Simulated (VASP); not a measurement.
NaF: single point with PBE+D3(BJ)

NaF:

```
CELL_PARAMETERS angstrom
0.00000 2.32000 2.32000
2.32000 0.00000 2.32000
2.32000 2.32000 0.00000
ATOMIC_POSITIONS crystal
Na 0.98682 0.94534 0.04618
F 0.47161 0.52897 0.49316
```

```yaml
Program: VASP 6.6.1
Task: single point
Functional: PBE
Dispersion: D3(BJ)
Potentials_or_basis: VASP PAW PBE potentials, release 64 (Na_pv, F)
Cutoff: 600 eV
k_mesh: 5 × 5 × 5
Occupations: gaussian, width 0.01 eV
Spin: no spin polarisation
Dipole_correction: no
Further_INCAR_settings: ALGO = Normal; EDIFF = 1e-06; NBANDS = 14
```

```json
{
 "Pressure": "1.1 GPa",
 "Largest force": "0.581 eV/Å",
 "Band gap on the k mesh": "6.27 eV",
 "Dispersion energy per atom": "-0.173 eV"
}
```

Forces on the atoms (eV/Å):
```
Na   0.147 -0.397  0.399
F   -0.147  0.397 -0.399
```

Stress tensor (GPa, compression positive):
```
-0.48  0.31 -0.31
 0.31  1.88  0.76
-0.31  0.76  1.89
```

Levels at points of the mesh, in eV from the valence-band top:
| k point | band 3 | band 4 | band 5 | band 6 | band 7 | band 8 | band 9 | band 10 | band 11 | band 12 |
| --- | --- | --- | --- | --- | --- | --- | --- | --- | --- | --- |
| (0.00, 0.00, 0.00) | -18.91 | -18.79 | -0.02 | -0.01 | 0.00 | 6.27 | 18.97 | 19.07 | 19.21 | 21.74 |

Wall time 18 s on 1 thread of AMD EPYC 7R13 Processor (Zen 3), with other jobs on the host, peak memory 0.14 GiB.

Caveat: the k points lie up to 0.47 Å⁻¹ apart.
